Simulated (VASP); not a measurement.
A run of VASP 6.6.1:

Contents of INCAR:

```
PREC = Accurate ; ENCUT = 520
EDIFF = 1E-6 ; ISMEAR = -1
SIGMA = 0.05 ; LREAL = Auto
LASPH = True ; NELM = 120
ALGO = Normal ; ISIF = 2
LWAVE = False ; LCHARG = True
GGA = PS ; LELF = True
LVHAR = True ; NBANDS = 488
ISYM = -1 ; GGA_COMPAT = False
KPAR = 1
```

KPOINTS

```
explicit points
1
Reciprocal
  0.25000000   0.25000000   0.25000000 1
```

The input POSCAR:

```
Si96C97
1.0
   12.3122720000      0.0000000000      0.0000000000
    0.0000000000     15.9941100000      0.0000000000
    0.0000000000      0.0000000000     10.0759470000
Si C
96 97
Direct
    0.0000210000      0.0006410000      0.4998160000
    0.2498380000      0.0001230000      0.4998100000
    0.1259090000      0.1671640000      0.4995230000
    0.0008690000      0.3330030000      0.4996480000
    0.5002540000      0.9995000000      0.4997950000
    0.3757060000      0.1653680000      0.4986470000
[... 185 lines left out ...]
    0.7496790000      0.8888540000      0.9380040000
    0.4373180000      0.4350350000      0.4908330000
```

Potentials or basis: VASP PAW PBE potentials, release 64 (Si, C).

Command:

```sh
$ cat potpaw_PBE.64/Si/POTCAR potpaw_PBE.64/C/POTCAR > POTCAR
$ mpirun -np 4 vasp_std > vasp.out
```

Hardware: 4 MPI ranks on Intel(R) Xeon(R) Platinum 8259CL CPU @ 2.50GHz (Skylake/Cascade Lake) (shared host).

**Question.** How long does it take, and how much memory?

**Answer.** Run time: 9.6 min on 4 MPI ranks on Intel(R) Xeon(R) Platinum 8259CL CPU @ 2.50GHz (Skylake/Cascade Lake), with other jobs on the host, peak memory 0.73 GiB a rank. Counts: scf iterations 16, k points 1.
